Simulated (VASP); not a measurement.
# BAs in VASP: settings compared

The runs below take BAs through single point, with PBE, r2SCAN.

Everything below comes from runs of VASP 6.6.1. Logs are shortened: lines on timing, memory, paths and dates and some standing lists are left out, and cuts for length are marked.

## 1. The cell of the first run

Symmetry: Imm2, No. 44, orthorhombic system. Conventional cell: a = 3.332 Å, b = 3.433 Å, c = 4.784 Å, α = 90.00°, β = 90.00°, γ = 90.00°. Within 2.7 Å of B (site symmetry mm2) lie 4 As at 2.06 to 2.09 Å. Within 2.7 Å of As (site symmetry mm2) lie 4 B at 2.06 to 2.09 Å.

## 2. Single point, PBE (shear xy strain -3.0%)

Contents of INCAR:

```
SYSTEM = BAs
PREC = Accurate ; ENCUT = 520
EDIFF = 1E-7 ; ISMEAR = -1
SIGMA = 0.02 ; LREAL = .False.
LASPH = .True. ; NELM = 60
ALGO = Normal ; ISIF = 2
LWAVE = .False. ; LCHARG = .False.
GGA = PE ; NBANDS = 11
```

Contents of KPOINTS:

```
regular mesh
0
Gamma
  10 10 10
  0 0 0
```

Contents of POSCAR:

```
BAs
1.0
   -0.0358780141      2.3918676074      2.3918676074
    2.3918676074     -0.0358780141      2.3918676074
    2.3559895933      2.3559895933      0.0000000000
B As
1 1
Direct
   -0.0012130161     -0.0012130161      0.0012130161
    0.2512130161      0.2512130161      0.2487869839
```

Potentials or basis: VASP PAW PBE potentials, release 64 (B, As).

The run is started by

```console
$ cat potpaw_PBE.64/B/POTCAR potpaw_PBE.64/As/POTCAR > POTCAR
$ mpirun -np 1 vasp_std > vasp.out
```

OUTCAR:

```text
SYSTEM = BAs
   PREC = Accurate
   ENCUT = 520
   EDIFF = 1E-7
   ISMEAR = -1
   LREAL = .False.
   LASPH = .True.
   NELM = 60
   ISIF = 2
   GGA = PE

 ion  position               nearest neighbor table
   1  0.999  0.999  0.001-   2 2.06   2 2.06   2 2.09   2 2.09
   2  0.251  0.251  0.249-   1 2.06   1 2.06   1 2.09   1 2.09

  LATTYP: Found a body centered orthorhombic cell.
 ALAT       =     3.3318724357
 B/A-ratio  =     1.0304568528
 C/A-ratio  =     1.4357498095

  Lattice vectors:

 A1 = (   0.0358780141,  -2.3918676074,  -2.3918676074)
 A2 = (  -0.0358780141,   2.3918676074,  -2.3918676074)
 A3 = (   2.3918676074,  -0.0358780141,   2.3918676074)

Analysis of symmetry for initial positions (statically):
=====================================================================
 Subroutine PRICEL returns:
 Original cell was already a primitive cell.

 Routine SETGRP: Setting up the symmetry group for a
 body centered orthorhombic supercell.

 Subroutine GETGRP returns: Found  4 space group operations
 (whereof  4 operations were pure point group operations)
 out of a pool of  8 trial point group operations.

The static configuration has the point symmetry C_2v.

Analysis of symmetry for dynamics (positions and initial velocities):
=====================================================================
 Subroutine PRICEL returns:
 Original cell was already a primitive cell.

 Routine SETGRP: Setting up the symmetry group for a
 body centered orthorhombic supercell.

 Subroutine GETGRP returns: Found  4 space group operations
 (whereof  4 operations were pure point group operations)
 out of a pool of  8 trial point group operations.

The dynamic configuration has the point symmetry C_2v.

 Subroutine INISYM returns: Found  4 space group operations
 (whereof  4 operations are pure point group operations),
 and found     1 'primitive' translations

----------------------------------------------------------------------------------------

                                     Primitive cell

  volume of cell :      27.3617

  direct lattice vectors                    reciprocal lattice vectors
    -0.035878014  2.391867607  2.391867607    -0.205952385  0.205952385  0.209041670
     2.391867607 -0.035878014  2.391867607     0.205952385 -0.205952385  0.209041670
     2.355989593  2.355989593  0.000000000     0.212225046  0.212225046 -0.209041670
[... 90 lines left out ...]
   ISIF   =      2    stress and relaxation
   ISYM   =      2    0-nonsym 1-usesym 2-fastsym
   POTIM  = 0.5000    time-step for ionic-motion
   TEBEG  =    0.0;   TEEND  =   0.0 temperature during run
   PSTRESS=    0.0 pullay stress
   NELECT =       8.0000    total number of electrons
   NUPDOWN=      -1.0000    fix difference up-down
   EMIN   =  10.00;   EMAX   =-10.00  energy-range for DOS
   EFERMI =   0.00;   METHOD = LEGACY
   ISMEAR =    -1;   SIGMA  =   0.02  broadening in eV -4-tet -1-fermi 0-gaus
   EFERMI_NEDOS =   21; number of points for ismear=-14 and -15
   IALGO  =     38    algorithm
   IMIX   =      4    mixing-type and parameters
     AMIX     =   0.40;   BMIX     =  1.00
     AMIX_MAG =   1.60;   BMIX_MAG =  1.00
  volume/ion in A,a.u.               =      13.68        92.32
  Fermi-wavevector in a.u.,A,eV,Ry     =   1.086568  2.053316 16.063448  1.180630
  Thomas-Fermi vector in A             =   2.222708
   LORBIT       =      0    0 simple, 1 ext, 2 COOP (PROOUT), +10 PAW based schemes
   GGA     = PE    functional components
   LHFCALC =     F    Hartree Fock is set to
   AEXX    =    0.0000 exact exchange contribution
   IVDW    =     0    specifies the selected vdW correction
   LEPSILON=     F    determine dielectric tensor
   LRPA    =     F    only Hartree local field effects (RPA)
 non-spin polarized calculation
  energy-cutoff  :      520.00
  volume of cell :       27.36
 maximum number of plane-waves:       755
 NGX is ok and might be reduce to    28
   NGX = 13   NGY = 13   NGZ = 13

 number of electron       8.0000000 magnetization

 Free energy of the ion-electron system (eV)
  ---------------------------------------------------
  ext. energy  EPLUGINS =         0.00000000
  ---------------------------------------------------
  free energy    TOTEN  =       -11.39699987 eV

  energy without entropy =      -11.39699987  energy(sigma->0) =      -11.39699987

 E-fermi :   6.5689     XC(G=0): -10.5673

 val. band max:        6.1970834978   @ k =   0.0000   0.0000   0.0000
 cond. band min:       7.1903533744   @ k =   0.4000   0.4000   0.0000
 fundamental gap:      0.9932698766
 Fermi energy:         6.5689128529

 k-point     1 :       0.0000    0.0000    0.0000
  band No.  band energies     occupation
      1      -9.2839      2.00000
      2       5.9759      2.00000
      3       6.0702      2.00000
      4       6.1971      2.00000
      5       9.1224      0.00000
      6       9.2574      0.00000
      7       9.5934      0.00000
      8      10.8204      0.00000
      9      15.6620      0.00000
     10      19.0125      0.00000
     11      19.0312      0.00000
[... 309 lines left out ...]
 k-point    24 :       0.4000    0.3000    0.0000
  band No.  band energies     occupation
      1      -6.6601      2.00000
      2      -0.4066      2.00000
      3       1.9929      2.00000
      4       2.8315      2.00000
      5       7.8424      0.00000
      6       9.3761      0.00000
      7      14.9149      0.00000
      8      15.1325      0.00000
      9      18.1007      0.00000
     10      21.8566      0.00000
     11      21.9899      0.00000

 [... further k-points ...]

------------------------ aborting loop because EDIFF is reached ----------------------------------------

  FORCE on cell =-STRESS in cart. coord.  units (eV):
  Direction    XX          YY          ZZ          XY          YZ          ZX
  --------------------------------------------------------------------------------------
  -------------------------------------------------------------------------------------
  Total        0.5081792      0.5081792      0.4808774      0.7829792      0.0000000      0.0000000
  in kB       29.7566328     29.7566328     28.1579646     45.8476573      0.0000000      0.0000000
  external PRESSURE =      29.2237434 kB  Pullay stress =       0.0000000 kB

 VOLUME and BASIS-vectors are now :
 -----------------------------------------------------------------------------
  energy-cutoff  :      520.00
  volume of cell :       27.36
      direct lattice vectors                 reciprocal lattice vectors
    -0.035878014  2.391867607  2.391867607    -0.205952385  0.205952385  0.209041670
     2.391867607 -0.035878014  2.391867607     0.205952385 -0.205952385  0.209041670
     2.355989593  2.355989593  0.000000000     0.212225046  0.212225046 -0.209041670

 POSITION                                       TOTAL-FORCE (eV/Angst)
 -----------------------------------------------------------------------------------
      2.35599      2.35599      4.77793        -0.000000     -0.000000     -0.030821
      1.17799      1.17799      1.20174         0.000000      0.000000      0.030821
 -----------------------------------------------------------------------------------
    total drift:                               -0.000000     -0.000000      0.000254

  FREE ENERGIE OF THE ION-ELECTRON SYSTEM (eV)
  ---------------------------------------------------
  free  energy   TOTEN  =       -11.3969998663 eV

  energy  without entropy=      -11.3969998663  energy(sigma->0) =      -11.39699987
```

OSZICAR:

```text
N       E                     dE             d eps       ncg     rms          rms(c)
DAV:   1     0.125532559857E+02    0.12553E+02   -0.37914E+03  3762   0.644E+02
DAV:   2    -0.113405875286E+02   -0.23894E+02   -0.22838E+02  5042   0.105E+02
DAV:   3    -0.120276276228E+02   -0.68704E+00   -0.68546E+00  4711   0.165E+01
DAV:   4    -0.120294133724E+02   -0.17857E-02   -0.17856E-02  4148   0.956E-01
DAV:   5    -0.120294161939E+02   -0.28215E-05   -0.28214E-05  4505   0.405E-02    0.491E+00
DAV:   6    -0.114620508817E+02    0.56737E+00   -0.15735E+00  4014   0.509E+00    0.238E+00
DAV:   7    -0.114032748294E+02    0.58776E-01   -0.19048E-01  4425   0.214E+00    0.982E-01
DAV:   8    -0.113965331632E+02    0.67417E-02   -0.20248E-02  4332   0.809E-01    0.987E-02
DAV:   9    -0.113968430606E+02   -0.30990E-03   -0.79094E-04  4302   0.163E-01    0.578E-02
DAV:  10    -0.113969935779E+02   -0.15052E-03   -0.18805E-04  3975   0.839E-02    0.117E-02
DAV:  11    -0.113969994292E+02   -0.58512E-05   -0.54272E-06  4611   0.158E-02    0.978E-03
DAV:  12    -0.113969998200E+02   -0.39086E-06   -0.23802E-06  3984   0.897E-03    0.257E-03
DAV:  13    -0.113969998663E+02   -0.46323E-07   -0.73699E-08  3984   0.179E-03
   1 F= -.11397000E+02 E0= -.11397000E+02  d E =-.662194E-11
```

It took 35 s on 1 thread of Intel Xeon Platinum 8488C (Sapphire Rapids), shared host; peak memory 0.19 GiB.

What came out:

| Quantity | Value |
| --- | --- |
| Free energy | -11.3970 eV |
| Pressure | 2.9 GPa |
| Largest force | 0.031 eV/Å |
| Band gap on the k mesh | 0.99 eV (least direct gap 2.93 eV) |

Forces in eV/Å, atoms in the order of the input:
```
B    0.000  0.000 -0.031
As   0.000  0.000  0.031
```

Caveat: the cell differs from its parent crystal (shear xy strain -3.0%).

## 3. Single point, r2SCAN (strain along [111] -1.0%)

Contents of POSCAR:

```
BAs
1.0
   -0.0159457840      2.3759218234      2.3759218234
    2.3759218234     -0.0159457840      2.3759218234
    2.3759218234      2.3759218234     -0.0159457840
B As
1 1
Direct
   -0.0002922511     -0.0002922511     -0.0002922511
    0.2502922511      0.2502922511      0.2502922511
```

Contents of INCAR.step1:

```
ALGO = Normal ; EDIFF = 1E-4
ENCUT = 520 ; GGA = PE
ISMEAR = 0 ; LASPH = T
LCHARG = F ; LREAL = F
LWAVE = T ; NBANDS = 11
NELM = 100 ; PREC = Accurate
SIGMA = 0.01
```

Contents of INCAR.step2:

```
ALGO = Normal ; EDIFF = 1E-6
ENCUT = 520 ; ISIF = 2
ISMEAR = 0 ; ISTART = 1
LASPH = T ; LCHARG = F
LMIXTAU = T ; LREAL = F
LWAVE = F ; METAGGA = R2SCAN
NBANDS = 11 ; NELM = 100
PREC = Accurate ; SIGMA = 0.01
```

Contents of KPOINTS:

```
k-points
0
Gamma
  10 10 10
```

Potentials or basis: VASP PAW PBE potentials, release 64 (B, As).

The run is started by

```console
$ cat potpaw_PBE.64/B/POTCAR potpaw_PBE.64/As/POTCAR > POTCAR
$ cp INCAR.step1 INCAR
$ mpirun -np 1 vasp_std > vasp.out
$ cp INCAR.step2 INCAR
$ mpirun -np 1 vasp_std > vasp.out
```

Wall time 81 s (1 thread of Intel Xeon Platinum 8488C (Sapphire Rapids), shared host); peak memory 0.19 GiB.

The run converged. Its results:

```
Free energy            : -22.2525 eV
Pressure               : 1.7 GPa
Band gap on the k mesh : 1.31 eV (least direct gap 3.35 eV)
```

Forces on the atoms (eV/Å):
```
B   -0.001 -0.001 -0.001
As   0.001  0.001  0.001
```

Stress tensor (GPa, compression positive):
```
1.74 1.08 1.08
1.08 1.74 1.08
1.08 1.08 1.74
```

Levels at points of the mesh, in eV from the valence-band top:
```
           k point  band 1  band 2  band 3  band 4  band 5  band 6  band 7  band 8
(0.00, 0.00, 0.00)  -16.27   -0.08   -0.08    0.00    3.35    3.35    3.49    5.19
(0.50, 0.00, 0.00)  -13.25   -9.34   -1.99   -1.96    3.00    4.99    5.07    9.56
(0.50, 0.50, 0.00)  -11.77   -9.15   -4.44   -4.34    1.51    1.68   12.13   12.18
(0.50, 0.50, 0.50)  -13.14   -9.33   -2.07   -2.07    2.81    4.95    4.95    9.47
```

Caveat: the cell differs from its parent crystal (strain along [111] -1.0%); the PAW data sets were made with another functional, which shifts forces and pressure a little.
